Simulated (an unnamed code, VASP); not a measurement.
Two plane-wave programs on MgO

File INCAR:

```
SYSTEM = MgO
PREC = Accurate
ENCUT = 600
EDIFF = 1E-7
ISMEAR = 0
SIGMA = 0.02
LREAL = .FALSE.
LASPH = .TRUE.
NELM = 120
ALGO = Normal
ISIF = 3
LWAVE = .FALSE.
LCHARG = .FALSE.
IBRION = 2
NSW = 100
EDIFFG = -0.002
GGA_COMPAT = .FALSE.
NELMIN = 4
```

The input KPOINTS:

```
Automatic mesh
0
G
  8 8 8
  0 0 0
```

POSCAR

```
MgO
1.0
    0.0000000000      2.0816499858      2.0816499858
    2.0816499858      0.0000000000      2.0816499858
    2.0816499858      2.0816499858      0.0000000000
Mg O
1 1
Direct
    0.0000000000      0.0000000000      0.0000000000
    0.5000000000      0.5000000000      0.5000000000
```

Input for the unnamed code:

```yaml
crystal:
  lattice:
    - [0.0, 2.0816499862, 2.0816499862]
    - [2.0816499862, 0.0, 2.0816499862]
    - [2.0816499862, 2.0816499862, 0.0]
  atoms:
    - { symbol: Mg, position: [0.0, 0.0, 0.0] }
    - { symbol: O, position: [0.5, 0.5, 0.5] }
basis:
  ecutwfc: 420
kpoints:
  mp_grid: { grid: [8, 8, 8] }
hamiltonian:
  xc: lda
  pseudopotentials: { kind: paw, paw: { folder: soft_1 } }
scf:
  occupations: { method: gaussian, width: 0.02 }
output:
  forces: true
  stress: true
  eigenvalues: true
relax:
  adjacent_minimum: "off"
  f_tol: 0.002
  max_steps: 80
  cell: { stress_tol: 0.02 }
```

Alike in both runs: task relaxation of cell and atoms; functional LDA; k mesh 8 × 8 × 8; occupations gaussian, width 0.02 eV; no spin polarisation.

```csv
,VASP,unnamed code
version,VASP 6.6.1,unnamed code
potentials or method,"VASP PAW LDA potentials, release 64 (Mg_sv, O), cutoff 600 eV","scalar-relativistic, plane waves, PAW"
valence electrons in the cell,16,16
```

```tsv
	VASP	unnamed code	unnamed code less VASP
gap on the k mesh at the Fermi level, each at its own relaxed structure (eV)	5.03	5.03	-0.003
relaxed volume (Å³/atom)	9.02	9.00	-0.013
relaxed cell length with the largest relative difference (Å)	2.944	2.942	-0.0015
```

LDA's correlation is that of Perdew and Zunger in VASP and of Perdew and Wang (1992) in the unnamed code.

Noted on VASP's run: the cutoff is short for stress, so the pressure is rough.

Run times:

- unnamed code: 0.71 s of wall time on 4 threads of an Intel Xeon 6975P-C (Granite Rapids), started by `dft run input.yaml --threads 4 --pin off --max-ram 10240MiB --backend cpu --events-out ev --progress --plain --runs-dir out`.

Each time is that of a single run on a host shared with other jobs, which can slow it. The unnamed code's time covers its whole relaxation, of 4 steps. The unnamed code was a development build. These times show the scale of the cost.
